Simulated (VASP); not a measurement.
# In3SbAs2 (Imm2) in VASP: single point with PBEsol

Aim: the single point of In3SbAs2 with PBEsol.

Everything below comes from runs of VASP 6.6.1. Logs are shortened: lines on timing, memory, paths and dates and some standing lists are left out, and cuts for length are marked.

## (1) The cell of the first run

The structure is orthorhombic, space group Imm2 (No. 44). Conventional cell: a = 4.427 Å, b = 13.281 Å, c = 6.252 Å, α = 90.00°, β = 90.00°, γ = 90.00°. As (site symmetry m) has 4 In at 2.65 to 2.67 Å within 3.5 Å. In (site symmetry m) has 3 As at 2.65 to 2.67 Å and 1 Sb at 2.83 Å within 3.5 Å. Within 3.5 Å of In (site symmetry mm2) lie 2 As at 2.65 Å and 2 Sb at 2.80 Å. Within 3.7 Å of Sb (site symmetry mm2) lie 4 In at 2.80 to 2.83 Å.

## (2) Single point, PBEsol

File INCAR:

```
ALGO     = Normal         # electronic algorithm
EDIFF    = 1E-6           # SCF threshold, eV
ENCUT    = 520            # plane-wave cutoff, eV
GGA      = PS             # functional
ISIF     = 2              # what is computed and relaxed
ISMEAR   = -1             # smearing method
LASPH    = True           # aspherical terms in the spheres
LCHARG   = False          # write CHGCAR
LREAL    = False          # projectors in reciprocal space
LWAVE    = False          # write WAVECAR
NBANDS   = 36             # bands
NELM     = 60             # most SCF steps
PREC     = Accurate       # precision mode
SIGMA    = 0.02           # smearing width, eV
```

File KPOINTS:

```
k-points
0
Gamma
  6 6 6
```

File POSCAR:

```
In3SbAs2
1.0
   -2.2137428123      6.6405999040      3.1259823306
    2.2137428123     -6.6405999040      3.1259823306
    2.2137428123      6.6405999040     -3.1259823306
As In Sb
2 3 1
Direct
    0.3324505953      0.0007186209      0.3317319743
    0.6689866466      0.0007186209      0.6682680257
    0.5645207671      0.7392722357      0.8252485314
    0.9140237043      0.7392722357      0.1747514686
    0.2720702246      0.7720702246      0.5000000000
   -0.0020519379     -0.0020519379      0.0000000000
```

Potentials or basis: VASP PAW PBE potentials, release 64 (As, In_d, Sb).

Launch:

```console
$ cat potpaw_PBE.64/As/POTCAR potpaw_PBE.64/In_d/POTCAR potpaw_PBE.64/Sb/POTCAR > POTCAR
$ mpirun -np 1 vasp_std > vasp.out
```

OUTCAR:

```text
EDIFF = 1E-6
   ENCUT = 520
   GGA = PS
   ISIF = 2
   ISMEAR = -1
   LASPH = True
   LREAL = False
   NELM = 60
   PREC = Accurate

 ion  position               nearest neighbor table
   1  0.332  0.001  0.332-   4 2.65   5 2.65   3 2.67   3 2.67
   2  0.669  0.001  0.668-   3 2.65   5 2.65   4 2.67   4 2.67
   3  0.565  0.739  0.825-   2 2.65   1 2.67   1 2.67   6 2.83
   4  0.914  0.739  0.175-   1 2.65   2 2.67   2 2.67   6 2.83
   5  0.272  0.772  0.500-   1 2.65   2 2.65   6 2.80   6 2.80
   6  0.998  0.998  0.000-   5 2.80   5 2.80   4 2.83   3 2.83

  LATTYP: Found a body centered orthorhombic cell.
 ALAT       =     4.4274856246
 B/A-ratio  =     1.4120801717
 C/A-ratio  =     2.9997160768

  Lattice vectors:

 A1 = (   2.2137428123,  -6.6405999040,  -3.1259823306)
 A2 = (  -2.2137428123,  -6.6405999040,   3.1259823306)
 A3 = (  -2.2137428123,   6.6405999040,  -3.1259823306)

Analysis of symmetry for initial positions (statically):
=====================================================================
 Subroutine PRICEL returns:
 Original cell was already a primitive cell.

 Routine SETGRP: Setting up the symmetry group for a
 body centered orthorhombic supercell.

 Subroutine GETGRP returns: Found  4 space group operations
 (whereof  4 operations were pure point group operations)
 out of a pool of  8 trial point group operations.

The static configuration has the point symmetry C_2v.

Analysis of symmetry for dynamics (positions and initial velocities):
=====================================================================
 Subroutine PRICEL returns:
 Original cell was already a primitive cell.

 Routine SETGRP: Setting up the symmetry group for a
 body centered orthorhombic supercell.

 Subroutine GETGRP returns: Found  4 space group operations
 (whereof  4 operations were pure point group operations)
 out of a pool of  8 trial point group operations.

The dynamic configuration has the point symmetry C_2v.

 Subroutine INISYM returns: Found  4 space group operations
 (whereof  4 operations are pure point group operations),
 and found     1 'primitive' translations

----------------------------------------------------------------------------------------

                                     Primitive cell

  volume of cell :     183.8150

  direct lattice vectors                    reciprocal lattice vectors
    -2.213742812  6.640599904  3.125982331     0.000000000  0.075294402  0.159949720
     2.213742812 -6.640599904  3.125982331     0.225861829  0.000000000  0.159949720
     2.213742812  6.640599904 -3.125982331     0.225861829  0.075294402  0.000000000

  length of vectors
     7.666158742  7.666158742  7.666158742     0.176785633  0.276762495  0.238081525

  position of ions in fractional coordinates (direct lattice)
     0.332450595  0.000718621  0.331731974
     0.668986647  0.000718621  0.668268026
     0.564520767  0.739272236  0.825248531
     0.914023704  0.739272236  0.174751469
     0.272070225  0.772070225  0.500000000
     0.997948062  0.997948062  0.000000000

  ion indices of the primitive-cell ions
   primitive index   ion index
                 1           1
                 2           2
                 3           3
                 4           4
                 5           5
                 6           6

----------------------------------------------------------------------------------------

 KPOINTS: k-points

Automatic generation of k-mesh.
 Grid dimensions read from file:
 generate k-points for:    6    6    6

 Generating k-lattice:

  Cartesian coordinates                     Fractional coordinates (reciprocal lattice)
     0.000000000  0.012549067  0.026658287     0.166666667  0.000000000 -0.000000000
     0.037643638  0.000000000  0.026658287     0.000000000  0.166666667 -0.000000000
     0.037643638  0.012549067  0.000000000     0.000000000 -0.000000000  0.166666667

  Length of vectors
     0.029464272  0.046127083  0.039680254

  Shift w.r.t. Gamma in fractional coordinates (k-lattice)
     0.000000000  0.000000000  0.000000000

 Subroutine IBZKPT returns following result:
 ===========================================

 Found     46 irreducible k-points:

 Following reciprocal coordinates:
            Coordinates               Weight
  0.000000  0.000000  0.000000      1.000000
  0.166667  0.000000  0.000000      4.000000
  0.333333  0.000000  0.000000      4.000000
  0.500000  0.000000  0.000000      2.000000
 -0.000000  0.166667  0.000000      4.000000
  0.166667  0.166667  0.000000      8.000000
[... 16 lines left out ...]
 -0.166667  0.166667  0.166667      2.000000
  0.166667  0.333333  0.166667      4.000000
 [... further k-points ...]
   k-points           NKPTS =     46   k-points in BZ     NKDIM =     46   number of bands    NBANDS=     36
   number of dos      NEDOS =    301   number of ions     NIONS =      6
   total plane-waves  NPLWV = 216000
   dimension x,y,z NGX =    60 NGY =   60 NGZ =   60
   dimension x,y,z NGXF=   120 NGYF=  120 NGZF=  120
   ions per type =               2   3   1
   NGX,Y,Z   is equivalent  to a cutoff of  13.01, 13.01, 13.01 a.u.
   NGXF,Y,Z  is equivalent  to a cutoff of  26.02, 26.02, 26.02 a.u.
 SYSTEM =  unknown system
   PREC   = accura    normal or accurate (medium, high low for compatibility)
   ISTART =      0    job   : 0-new  1-cont  2-samecut
   ICHARG =      2    charge: 1-file 2-atom 10-const
   ISPIN  =      1    spin polarized calculation?
   LNONCOLLINEAR =      F non collinear calculations
   LSORBIT =      F    spin-orbit coupling
   LASPH  =      T    aspherical Exc in radial PAW
   ENCUT  =  520.0 eV  38.22 Ry    6.18 a.u.  14.25 14.25 14.25*2*pi/ulx,y,z
   NELM   =     60;   NELMIN=  2; NELMDL= -5     # of ELM steps
   EDIFF  = 0.1E-05   stopping-criterion for ELM
   LREAL  =      F    real-space projection
   EDIFFG = 0.1E-04   stopping-criterion for IOM
   NSW    =      0    number of steps for IOM
   IBRION =     -1    ionic relax: 0-MD 1-quasi-New 2-CG
   NFREE  =      0    steps in history (QN), initial steepest desc. (CG)
   ISIF   =      2    stress and relaxation
   ISYM   =      2    0-nonsym 1-usesym 2-fastsym
   POTIM  = 0.5000    time-step for ionic-motion
   TEBEG  =    0.0;   TEEND  =   0.0 temperature during run
   PSTRESS=    0.0 pullay stress
   NELECT =      54.0000    total number of electrons
   NUPDOWN=      -1.0000    fix difference up-down
   EMIN   =  10.00;   EMAX   =-10.00  energy-range for DOS
   EFERMI =   0.00;   METHOD = LEGACY
   ISMEAR =    -1;   SIGMA  =   0.02  broadening in eV -4-tet -1-fermi 0-gaus
   EFERMI_NEDOS =   21; number of points for ismear=-14 and -15
   IALGO  =     38    algorithm
   IMIX   =      4    mixing-type and parameters
     AMIX     =   0.40;   BMIX     =  1.00
     AMIX_MAG =   1.60;   BMIX_MAG =  1.00
  volume/ion in A,a.u.               =      30.64       206.74
  Fermi-wavevector in a.u.,A,eV,Ry     =   1.088293  2.056575 16.114485  1.184381
  Thomas-Fermi vector in A             =   2.224471
   LORBIT       =      0    0 simple, 1 ext, 2 COOP (PROOUT), +10 PAW based schemes
   GGA     = PS    functional components
   LHFCALC =     F    Hartree Fock is set to
   AEXX    =    0.0000 exact exchange contribution
   IVDW    =     0    specifies the selected vdW correction
   LEPSILON=     F    determine dielectric tensor
   LRPA    =     F    only Hartree local field effects (RPA)
 non-spin polarized calculation
  energy-cutoff  :      520.00
  volume of cell :      183.82
 maximum number of plane-waves:      4980
 NGX is ok and might be reduce to    60
   NGX = 29   NGY = 29   NGZ = 29

 number of electron      54.0000004 magnetization

 Free energy of the ion-electron system (eV)
  ---------------------------------------------------
  ext. energy  EPLUGINS =         0.00000000
  ---------------------------------------------------
  free energy    TOTEN  =       -24.59876306 eV

  energy without entropy =      -24.59842831  energy(sigma->0) =      -24.59859569

 E-fermi :   4.3927     XC(G=0):  -9.0096

 val. band max:        4.3664619529   @ k =   0.1667  -0.1667   0.1667
 cond. band min:       4.3976778026   @ k =   0.0000   0.0000   0.0000
 fundamental gap:      0.0312158498
 Fermi energy:         4.3926723527

 k-point     1 :       0.0000    0.0000    0.0000
  band No.  band energies     occupation
      1     -10.1915      2.00000
      2     -10.1451      2.00000
      3     -10.0682      2.00000
      4     -10.0661      2.00000
      5     -10.0562      2.00000
      6     -10.0221      2.00000
[... 28 lines left out ...]
     35       9.2204      0.00000
     36      10.3769      0.00000

 k-point     2 :       0.1667    0.0000    0.0000
  band No.  band energies     occupation
      1     -10.1883      2.00000
      2     -10.1452      2.00000
      3     -10.0687      2.00000
      4     -10.0628      2.00000
      5     -10.0596      2.00000
      6     -10.0263      2.00000
[... 28 lines left out ...]
     35       8.6791      0.00000
     36       9.7377      0.00000

 k-point     3 :       0.3333    0.0000    0.0000
  band No.  band energies     occupation
      1     -10.1777      2.00000
      2     -10.1491      2.00000
      3     -10.0808      2.00000
      4     -10.0555      2.00000
      5     -10.0548      2.00000
      6     -10.0357      2.00000
[... 28 lines left out ...]
     35       8.9705      0.00000
     36       9.0135      0.00000

 k-point     4 :       0.5000    0.0000    0.0000
  band No.  band energies     occupation
      1     -10.1640      2.00000
      2     -10.1594      2.00000
      3     -10.0883      2.00000
      4     -10.0521      2.00000
      5     -10.0461      2.00000
      6     -10.0449      2.00000
[... 28 lines left out ...]
     35       9.1432      0.00000
     36       9.4750      0.00000

 k-point     5 :      -0.0000    0.1667    0.0000
  band No.  band energies     occupation
      1     -10.1893      2.00000
      2     -10.1550      2.00000
      3     -10.0718      2.00000
      4     -10.0613      2.00000
      5     -10.0526      2.00000
      6     -10.0290      2.00000
[... 655 lines left out ...]
 k-point    22 :       0.3333    0.1667    0.1667
  band No.  band energies     occupation
      1     -10.1829      2.00000
      2     -10.1746      2.00000
      3     -10.0907      2.00000
      4     -10.0471      2.00000
      5     -10.0409      2.00000
      6     -10.0363      2.00000
[... 28 lines left out ...]
     35       9.1431      0.00000
     36       9.4198      0.00000

 k-point    23 :      -0.1667    0.1667    0.1667
  band No.  band energies     occupation
      1     -10.2000      2.00000
      2     -10.1778      2.00000
      3     -10.0845      2.00000
      4     -10.0507      2.00000
      5     -10.0384      2.00000
      6     -10.0250      2.00000
[... 28 lines left out ...]
     35       9.0617      0.00000
     36      10.0617      0.00000

 k-point    24 :       0.1667    0.3333    0.1667
  band No.  band energies     occupation
      1     -10.1907      2.00000
      2     -10.1823      2.00000
      3     -10.0933      2.00000
      4     -10.0469      2.00000
      5     -10.0386      2.00000
      6     -10.0290      2.00000
[... 28 lines left out ...]
     35       8.9650      0.00000
     36       9.5915      0.00000

 [... further k-points ...]
[... 5 lines left out ...]
  --------------------------------------------------------------------------------------
  -------------------------------------------------------------------------------------
  Total       -0.6842165     -0.7068825     -0.7186628      0.0000000      0.0000000      0.0000000
  in kB       -5.9638007     -6.1613635     -6.2640431      0.0000000      0.0000000      0.0000000
  external PRESSURE =      -6.1297358 kB  Pullay stress =       0.0000000 kB

 VOLUME and BASIS-vectors are now :
 -----------------------------------------------------------------------------
  energy-cutoff  :      520.00
  volume of cell :      183.82
      direct lattice vectors                 reciprocal lattice vectors
    -2.213742812  6.640599904  3.125982331     0.000000000  0.075294402  0.159949720
     2.213742812 -6.640599904  3.125982331     0.225861829  0.000000000  0.159949720
     2.213742812  6.640599904 -3.125982331     0.225861829  0.075294402  0.000000000

 POSITION                                       TOTAL-FORCE (eV/Angst)
 -----------------------------------------------------------------------------------
     -0.00000      4.40580      0.00449        -0.000000      0.006522      0.003522
      0.00000      8.87540      0.00449         0.000000     -0.006522      0.003522
      2.21374      4.31969      1.49592         0.000000      0.009838      0.002809
      0.00000      2.32091      4.62190        -0.000000     -0.009838      0.002809
      2.21374      0.00000      1.70097        -0.000000     -0.000000     -0.016631
      0.00000      0.00000      6.23914        -0.000000     -0.000000      0.003970
 -----------------------------------------------------------------------------------
    total drift:                                0.000000      0.000001     -0.000968

  FREE ENERGIE OF THE ION-ELECTRON SYSTEM (eV)
  ---------------------------------------------------
  free  energy   TOTEN  =       -24.5987630593 eV

  energy  without entropy=      -24.5984283144  energy(sigma->0) =      -24.59859569
```

It took 8.1 min on 1 thread of Intel Xeon Platinum 8375C at 2.90GHz (Ice Lake), shared host; peak memory 0.66 GiB.

What came out:

* Free energy: -24.5988 eV
* Pressure: -0.6 GPa
* Largest force: 0.017 eV/Å
* Band gap on the k mesh: 0.03 eV, indirect (least direct gap 0.12 eV)

Forces in eV/Å, atoms in the order of the input:
```
As   0.000  0.007  0.004
As   0.000 -0.007  0.004
In   0.000  0.010  0.003
In   0.000 -0.010  0.003
In   0.000  0.000 -0.017
Sb   0.000  0.000  0.004
```

Caveat: the PAW data sets were made with another functional, which shifts forces and pressure a little; spin-orbit coupling is left out, which moves the levels of the heavy elements. A k mesh can miss the band edges.
